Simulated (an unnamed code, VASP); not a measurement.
Ge4W in VASP and in the unnamed code

```xyz
5
Lattice="-2.9605 2.9605 2.9605 2.9605 -2.9605 2.9605 2.9605 2.9605 -2.9605" Properties=species:S:1:pos:R:3 pbc="T T T"
Ge    1.4802    1.4802   -1.4802
Ge    1.4802   -1.4802    1.4802
Ge   -1.4802    1.4802    1.4802
Ge    1.4802    1.4802    1.4802
W     0.0000    0.0000    0.0000
```

Change from the starting cell: species swapped into the MnGa4 type (Im-3m, No. 229).

Alike in both runs: functional PBE; k mesh 10 × 10 × 10; occupations gaussian, width 0.1 eV; no spin polarisation.

The unnamed code relaxed the structure, and its values are those at the end. VASP's run is a single point on that final structure, the one shown.

```csv
,VASP,unnamed code
version,VASP 6.6.1,unnamed code
potentials or method,"VASP PAW PBE potentials, release 64 (Ge_d, W_sv)","scalar-relativistic, plane waves, PAW"
plane-wave cutoff (eV),520,420
valence electrons in the cell,70,70
```

|  | VASP | unnamed code | unnamed code less VASP |
| --- | --- | --- | --- |
| gap on the k mesh at the Fermi level (eV) | none | none | - |
| pressure (GPa) | 0.1 | 0.0 | -0.06 |

A gap of «none» marks a metal or a gap that the smearing closes.

Spin-orbit coupling is off throughout.

How long it took:

- unnamed code: 30 s of wall time on 1 thread of an Intel Xeon Platinum 8375C (Ice Lake), started by `dft run input.yaml --threads 1 --pin off --max-ram 2048MiB --backend cpu --events-out ev --progress --plain --runs-dir out`.

Each run was timed once on a host shared with other jobs, which can slow it. The unnamed code's time covers its whole relaxation, of 4 steps. The unnamed code was a development build. These times show the scale of the cost.
